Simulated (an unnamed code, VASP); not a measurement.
# One calculation of Hf, two programs

```
CELL_PARAMETERS angstrom
2.68623 0.00000 0.00000
-1.34311 2.73687 0.00000
0.00000 0.00000 5.74566
ATOMIC_POSITIONS crystal
Hf 0.33333 0.66667 0.25000
Hf 0.66667 0.33333 0.75000
```

Change from the starting cell: strain +e along x and -e along y -0.0750, strain +e along z and -e/2 along x and y +0.1500.

Alike in both runs: task single point; functional PBEsol; k mesh 18 × 18 × 10; occupations gaussian, width 0.15 eV; no spin polarisation.

```csv
,VASP,unnamed code
version,VASP 6.6.1,unnamed code
potentials or method,"VASP PAW PBE potentials, release 64 (Hf_pv)","scalar-relativistic, plane waves, PAW"
plane-wave cutoff (eV),520,420
valence electrons in the cell,20,52
```

The unnamed code gave:

* gap on the k mesh at the Fermi level (eV): none
* pressure (GPa): 3.7
* traceless stress, the component that is largest in VASP (GPa): 16.91
* rms of the force components (eV/Å): 0.120

Question: What did VASP give for the same quantities?

Answer: gap on the k mesh at the Fermi level (eV): none; pressure (GPa): 3.4; traceless stress, the component that is largest in VASP (GPa): 16.92; rms of the force components (eV/Å): 0.121.

VASP's potentials were made for PBE, not for PBEsol. Atom by atom the forces differ by 0.001 eV/Å (rms over components). A gap of «none» marks a metal or a gap that the smearing closes. The functional is the same, so the differences come from potentials, cutoffs and numerics. VASP's potentials hold 20 valence electrons a cell and the unnamed code's 52, so a difference there can come from the potentials and not from the codes.

Spin-orbit coupling is off throughout.

Cost of the runs:

|  | VASP | unnamed code |
| --- | --- | --- |
| wall time | not given | 73 s |
| run on | 1 core | 1 thread |
| processor | Intel Xeon Platinum 8375C (Ice Lake) | Arm Neoverse N1 |
| launch command | `mpirun -np 1 vasp_std > vasp.out` | `dft run input.yaml --threads 1 --pin off --max-ram 2048MiB --backend cpu --events-out ev --progress --plain --runs-dir out` |

Each run was timed once on a host shared with other jobs, which can slow it. A time includes anything else that the run computed. The unnamed code was a development build. These times show the scale of the cost.
